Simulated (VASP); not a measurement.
# InCuO (Cmcm) in VASP: single point with PBE

Aim: the single point of InCuO with PBE.

Program: VASP 6.6.1. These are calculated values, not measurements. Logs are shortened: lines on timing, memory, paths and dates and some standing lists are left out, and cuts for length are marked.

### 1 The cell of the first run

It takes space group Cmcm (No. 63, orthorhombic). The conventional cell has a = 4.983 Å, b = 8.931 Å, c = 5.332 Å, α = 90.00°, β = 90.00°, γ = 90.00°. In (site symmetry m2m) has 1 O at 2.14 Å within 2.8 Å. Cu (site symmetry 2/m) has 2 O at 1.86 Å within 2.5 Å. Within 2.5 Å of O (site symmetry m2m) lie 2 Cu at 1.86 Å and 1 In at 2.14 Å.

### 2 Single point, PBE, collinear spin

File INCAR:

```
SYSTEM = InCuO
PREC = Accurate ; ENCUT = 600
EDIFF = 1E-6 ; ISMEAR = 0
SIGMA = 0.15 ; LREAL = .False.
LASPH = .True. ; NELM = 200
ALGO = Normal ; ISIF = 2
LWAVE = .False. ; LCHARG = .False.
ISPIN = 2 ; MAGMOM = 0 0 1 1 0 0
LORBIT = 11 ; LMAXMIX = 4
GGA = PE ; NBANDS = 43
GGA_COMPAT = .False.
```

File KPOINTS:

```
regular mesh
0
Gamma
  4 4 2
  0 0 0
```

File POSCAR:

```
InCuO
1.0
    2.4916618021     -4.4656968668      0.0000000000
    2.4916618021      4.4656968668      0.0000000000
    0.0000000000      0.0000000000      5.3323399730
In Cu O
2 2 2
Direct
    0.3840963945      0.6159036055      0.2500000000
    0.6159036055      0.3840963945      0.7500000000
    0.0000000000      0.0000000000      0.0000000000
    0.0000000000      0.0000000000      0.5000000000
    0.1444311832      0.8555688168      0.2500000000
    0.8555688168      0.1444311832      0.7500000000
```

Potentials or basis: VASP PAW PBE potentials, release 64 (In_d, Cu, O).

Started as:

```console
$ cat potpaw_PBE.64/In_d/POTCAR potpaw_PBE.64/Cu/POTCAR potpaw_PBE.64/O/POTCAR > POTCAR
$ mpirun -np 1 vasp_std > vasp.out
```

OUTCAR:

```text
SYSTEM = InCuO
   PREC = Accurate
   ENCUT = 600
   EDIFF = 1E-6
   ISMEAR = 0
   LREAL = .False.
   LASPH = .True.
   NELM = 200
   ISIF = 2
   ISPIN = 2
   LORBIT = 11
   GGA = PE

 ion  position               nearest neighbor table
   1  0.384  0.616  0.250-   5 2.14   4 3.01   3 3.01   3 3.01   4 3.01   2 3.38   2 3.38
   2  0.616  0.384  0.750-   6 2.14   4 3.01   3 3.01   3 3.01   4 3.01   1 3.38   1 3.38
   3  0.000  0.000  0.000-   5 1.86   6 1.86   4 2.67   4 2.67   2 3.01   1 3.01   2 3.01   1 3.01

   4  0.000  0.000  0.500-   5 1.86   6 1.86   3 2.67   3 2.67   2 3.01   1 3.01   2 3.01   1 3.01

   5  0.144  0.856  0.250-   3 1.86   4 1.86   1 2.14
   6  0.856  0.144  0.750-   3 1.86   4 1.86   2 2.14

  LATTYP: Found a base centered orthorhombic cell.
 ALAT       =     4.9833236042
 B/A-ratio  =     1.7922564222
 C/A-ratio  =     1.0700368663

  Lattice vectors:

 A1 = (   2.4916618021,  -4.4656968668,   0.0000000000)
 A2 = (   2.4916618021,   4.4656968668,   0.0000000000)
 A3 = (   0.0000000000,   0.0000000000,   5.3323399730)

Analysis of symmetry for initial positions (statically):
=====================================================================
 Subroutine PRICEL returns:
 Original cell was already a primitive cell.

 Routine SETGRP: Setting up the symmetry group for a
 base centered orthorhombic supercell.

 Subroutine GETGRP returns: Found  8 space group operations
 (whereof  4 operations were pure point group operations)
 out of a pool of  8 trial point group operations.

The static configuration has the point symmetry C_2h.
 The point group associated with its full space group is D_2h.

Analysis of symmetry for dynamics (positions and initial velocities):
=====================================================================
 Subroutine PRICEL returns:
 Original cell was already a primitive cell.

 Routine SETGRP: Setting up the symmetry group for a
 base centered orthorhombic supercell.

 Subroutine GETGRP returns: Found  8 space group operations
 (whereof  4 operations were pure point group operations)
 out of a pool of  8 trial point group operations.

The dynamic configuration has the point symmetry C_2h.
 The point group associated with its full space group is D_2h.

Analysis of structural, dynamic, and magnetic symmetry:
=====================================================================
 Subroutine PRICEL returns:
 Original cell was already a primitive cell.

 Routine SETGRP: Setting up the symmetry group for a
 base centered orthorhombic supercell.

[... 139 lines left out ...]
   NGX = 21   NGY = 21   NGZ = 21

 number of electron      60.0000002 magnetization      -0.0000975

 number of electron      60.0000002 magnetization       0.0000549

 Free energy of the ion-electron system (eV)
  ---------------------------------------------------
  ext. energy  EPLUGINS =         0.00000000
  ---------------------------------------------------
  free energy    TOTEN  =       -25.49525885 eV

  energy without entropy =      -25.49479864  energy(sigma->0) =      -25.49502875

 E-fermi :   4.4430     XC(G=0):  -9.4326

 val. band max:        4.1930977153   @ k =   0.5000   0.5000   0.0000
 cond. band min:       4.7176547621   @ k =   0.5000   0.0000   0.0000
 fundamental gap:      0.5245570468
 Fermi energy:         4.4429598421

 spin component 1

 k-point     1 :       0.0000    0.0000    0.0000
  band No.  band energies     occupation
      1     -14.4206      1.00000
      2     -14.0384      1.00000
      3     -10.1082      1.00000
      4     -10.0990      1.00000
      5     -10.0945      1.00000
      6     -10.0533      1.00000
[... 619 lines left out ...]
     41      14.2823      0.00000
     42      14.2823      0.00000
 Fermi energy:         4.4429598421

 spin component 2

 k-point     1 :       0.0000    0.0000    0.0000
  band No.  band energies     occupation
      1     -14.4206      1.00000
      2     -14.0384      1.00000
      3     -10.1082      1.00000
      4     -10.0990      1.00000
      5     -10.0945      1.00000
      6     -10.0533      1.00000
[... 619 lines left out ...]
     41      14.2823      0.00000
     42      14.2823      0.00000
 [bands above 42 left out]

------------------------ aborting loop because EDIFF is reached ----------------------------------------

  FORCE on cell =-STRESS in cart. coord.  units (eV):
  Direction    XX          YY          ZZ          XY          YZ          ZX
  --------------------------------------------------------------------------------------
  -------------------------------------------------------------------------------------
  Total        0.2217144      0.4958894      0.3219137      0.0000000      0.0000000      0.0000000
  in kB        2.9934933      6.6952877      4.3463419      0.0000000      0.0000000      0.0000000
  external PRESSURE =       4.6783743 kB  Pullay stress =       0.0000000 kB

 VOLUME and BASIS-vectors are now :
 -----------------------------------------------------------------------------
  energy-cutoff  :      600.00
  volume of cell :      118.67
      direct lattice vectors                 reciprocal lattice vectors
     2.491661802 -4.465696867  0.000000000     0.200669288 -0.111964608  0.000000000
     2.491661802  4.465696867  0.000000000     0.200669288  0.111964608  0.000000000
     0.000000000  0.000000000  5.332339973     0.000000000  0.000000000  0.187534929

 POSITION                                       TOTAL-FORCE (eV/Angst)
 -----------------------------------------------------------------------------------
      2.49166      1.03518      1.33308         0.000000     -0.025486      0.000000
      2.49166     -1.03518      3.99925         0.000000      0.025486     -0.000000
      0.00000      0.00000      0.00000         0.000000      0.000000     -0.000000
      0.00000      0.00000      2.66617         0.000000     -0.000000     -0.000000
      2.49166      3.17573      1.33308         0.000000     -0.050904      0.000000
      2.49166     -3.17573      3.99925         0.000000      0.050904     -0.000000
 -----------------------------------------------------------------------------------
    total drift:                                0.000000     -0.000000     -0.000000

  FREE ENERGIE OF THE ION-ELECTRON SYSTEM (eV)
  ---------------------------------------------------
  free  energy   TOTEN  =       -25.4952588507 eV

  energy  without entropy=      -25.4947986402  energy(sigma->0) =      -25.49502875

 total charge

# of ion       s       p       d       tot
------------------------------------------
    1        1.030   0.386   9.879  11.296
    2        1.030   0.386   9.879  11.296
    3        0.440   0.362   9.188   9.989
    4        0.440   0.362   9.188   9.989
    5        1.560   3.405   0.000   4.965
    6        1.560   3.405   0.000   4.965
--------------------------------------------------
tot          6.061   8.305  38.133  52.500

 magnetization (x)

# of ion       s       p       d       tot
------------------------------------------
    1       -0.000   0.000  -0.000  -0.000
    2       -0.000   0.000  -0.000  -0.000
    3       -0.000   0.000  -0.000  -0.000
    4       -0.000   0.000  -0.000  -0.000
    5        0.000   0.000   0.000   0.000
    6        0.000   0.000   0.000   0.000
--------------------------------------------------
tot         -0.000   0.000  -0.000  -0.000
```

OSZICAR:

```text
N       E                     dE             d eps       ncg     rms          rms(c)
DAV:   1     0.690498080670E+03    0.69050E+03   -0.29634E+04  2427   0.211E+03
DAV:   2     0.104695010417E+03   -0.58580E+03   -0.55072E+03  2416   0.498E+02
DAV:   3    -0.210446657601E+02   -0.12574E+03   -0.11861E+03  2815   0.225E+02
DAV:   4    -0.317859059718E+02   -0.10741E+02   -0.10557E+02  3342   0.683E+01
DAV:   5    -0.320480485820E+02   -0.26214E+00   -0.26190E+00  3295   0.117E+01    0.218E+01
DAV:   6    -0.331682278083E+02   -0.11202E+01   -0.76325E+01  3421   0.138E+02    0.182E+01
DAV:   7    -0.256856765071E+02    0.74826E+01   -0.21445E+01  3214   0.847E+01    0.626E+00
DAV:   8    -0.255116599393E+02    0.17402E+00   -0.39151E+00  3726   0.286E+01    0.229E+00
DAV:   9    -0.255071067959E+02    0.45531E-02   -0.62085E-01  3710   0.116E+01    0.142E+00
DAV:  10    -0.255000605616E+02    0.70462E-02   -0.14902E-01  3612   0.700E+00    0.127E+00
DAV:  11    -0.254942950053E+02    0.57656E-02   -0.47539E-02  3360   0.400E+00    0.337E-01
DAV:  12    -0.254953313946E+02   -0.10364E-02   -0.64066E-03  3721   0.124E+00    0.183E-01
DAV:  13    -0.254951312467E+02    0.20015E-03   -0.25108E-03  3696   0.817E-01    0.524E-02
DAV:  14    -0.254952064485E+02   -0.75202E-04   -0.22174E-04  2841   0.980E-02    0.360E-02
DAV:  15    -0.254952557802E+02   -0.49332E-04   -0.75442E-05  3285   0.114E-01    0.143E-02
DAV:  16    -0.254952572936E+02   -0.15134E-05   -0.87920E-06  3637   0.354E-02    0.733E-03
DAV:  17    -0.254952586873E+02   -0.13937E-05   -0.46941E-06  2877   0.187E-02    0.455E-03
DAV:  18    -0.254952588507E+02   -0.16339E-06   -0.92944E-07  2038   0.147E-02
   1 F= -.25495259E+02 E0= -.25495029E+02  d E =-.460210E-03  mag=    -0.0000
```

Run time: 7.6 min. Hardware: 1 thread of Oxide Virtual Turin-like, shared host; peak memory 0.38 GiB.

What came out:

```
Free energy                                           : -25.4953 eV
Pressure                                              : 0.5 GPa
Largest force                                         : 0.051 eV/Å
Band gap on the k mesh                                : 0.52 eV (least direct gap 0.66 eV)
Net moment                                            : 0.00 μB per cell
Valence electrons inside the program's atomic spheres : In 11.30; Cu 9.99; O 4.96
```

Forces on the atoms (eV/Å):
```
In   0.000 -0.025  0.000
In   0.000  0.025  0.000
Cu   0.000  0.000  0.000
Cu   0.000  0.000  0.000
O    0.000 -0.051  0.000
O    0.000  0.051  0.000
```

Levels at points of the mesh, in eV from the valence-band top:
Spin up:
```tsv
k point	band 27	band 28	band 29	band 30	band 31	band 32	band 33	band 34
(0.00, 0.00, 0.00)	-1.95	-1.13	-1.05	-0.84	1.15	2.31	3.47	3.94
(0.50, 0.00, 0.00)	-2.13	-0.99	-0.75	-0.45	0.52	0.65	1.97	4.81
(0.50, 0.50, 0.00)	-0.79	-0.78	-0.73	0.00	1.60	1.89	2.76	3.52
(0.00, 0.00, 0.50)	-1.29	-1.29	-0.57	-0.57	1.98	1.98	2.87	2.87
(0.50, 0.00, 0.50)	-1.72	-1.72	-1.10	-1.10	1.87	1.87	3.24	3.24
(0.50, 0.50, 0.50)	-1.47	-1.47	-0.10	-0.10	1.05	1.05	2.60	2.60
```
Spin down:
```csv
k point,band 26,band 27,band 28,band 29,band 30,band 31,band 32,band 33,band 34,band 35
"(0.00, 0.00, 0.00)",-2.11,-1.95,-1.13,-1.05,-0.84,1.15,2.31,3.47,3.94,4.52
"(0.50, 0.00, 0.00)",-2.14,-2.13,-0.99,-0.75,-0.45,0.52,0.65,1.97,4.81,4.87
"(0.50, 0.50, 0.00)",-2.12,-0.79,-0.78,-0.73,0.00,1.60,1.89,2.76,3.52,3.97
"(0.00, 0.00, 0.50)",-1.82,-1.29,-1.29,-0.57,-0.57,1.98,1.98,2.87,2.87,5.13
"(0.50, 0.00, 0.50)",-2.18,-1.72,-1.72,-1.10,-1.10,1.87,1.87,3.24,3.24,4.79
"(0.50, 0.50, 0.50)",-1.78,-1.47,-1.47,-0.10,-0.10,1.05,1.05,2.60,2.60,4.68
```

Caveat: the k points lie up to 0.59 Å⁻¹ apart; spin-orbit coupling is left out, which moves the levels of the heavy elements. A k mesh can miss the band edges.
